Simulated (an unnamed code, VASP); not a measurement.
# Nb in VASP and in the unnamed code

```
Nb
1.0
    -1.62235    1.62235    1.58075
     1.62235   -1.62235    1.58075
     1.62235    1.62235   -1.58075
Nb
1
Direct
  0.00000 0.00000 0.00000
```

Change from the starting cell: strain -0.025 along x and y, -0.050 along z, atoms carried along.

Alike in both runs: task single point; functional r2SCAN; k mesh 20 × 20 × 20; occupations gaussian, width 0.15 eV; no spin polarisation.

|  | VASP | unnamed code |
| --- | --- | --- |
| version | VASP 6.6.1 | unnamed code |
| potentials or method | VASP PAW PBE potentials, release 64 (Nb_sv) | scalar-relativistic, plane waves, PAW |
| plane-wave cutoff (eV) | 520 | 500 |
| valence electrons in the cell | 13 | 13 |

|  | VASP | unnamed code | unnamed code less VASP |
| --- | --- | --- | --- |
| gap on the k mesh at the Fermi level (eV) | none | none | - |
| pressure (GPa) | 15.8 | 16.0 | +0.22 |
| traceless stress, the component that is largest in VASP (GPa) | 2.34 | 2.34 | -0.001 |

VASP's potentials were made for PBE, not for r2SCAN. A gap of «none» marks a metal or a gap that the smearing closes. The functional is the same, so the differences come from potentials, cutoffs and numerics.
